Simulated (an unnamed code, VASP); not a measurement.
**Two plane-wave programs on CoSi**

```xyz
8
Lattice="4.4380 0.0000 0.0000 0.0000 4.4380 0.0000 0.0000 0.0000 4.4380" Properties=species:S:1:pos:R:3 pbc="T T T"
Co    0.6213    0.6213    0.6213
Co    1.5977    3.8167    2.8403
Co    2.8403    1.5977    3.8167
Co    3.8167    2.8403    1.5977
Si    3.7412    3.7412    3.7412
Si    2.9158    0.6968    1.5222
Si    1.5222    2.9158    0.6968
Si    0.6968    1.5222    2.9158
```

Alike in both runs: task relaxation of cell and atoms; functional PBE; k mesh 10 × 10 × 10; occupations gaussian, width 0.02 eV; no spin polarisation.

|  | VASP | unnamed code |
| --- | --- | --- |
| version | VASP 6.6.1 | unnamed code |
| potentials or method | VASP PAW PBE potentials, release 64 (Co, Si) | scalar-relativistic, plane waves, PAW |
| plane-wave cutoff (eV) | 600 | 420 |
| valence electrons in the cell | 52 | 84 |

|  | VASP | unnamed code | unnamed code less VASP |
| --- | --- | --- | --- |
| gap on the k mesh at the Fermi level, each at its own relaxed structure (eV) | none | none | - |
| relaxed volume (Å³/atom) | 10.86 | 10.87 | +0.008 |
| relaxed length of the cell vector where the two differ most in proportion (Å) | 4.429 | 4.430 | +0.0011 |

A gap of «none» marks a metal or a gap that the smearing closes. VASP's potentials hold 52 valence electrons a cell and the unnamed code's 84, so a difference there can come from the potentials and not from the codes.

Cost of the runs:

- unnamed code: 68 s of wall time on 8 threads of an Arm Neoverse N1, started by `dft run input.yaml --threads 8 --pin off --max-ram 16384MiB --backend cpu --events-out ev --progress --plain --runs-dir out`.

Each run was timed once on a shared host, so it is rough. The unnamed code's time covers its whole relaxation, of 8 steps. The unnamed code was a development build. These times show the scale of the cost.
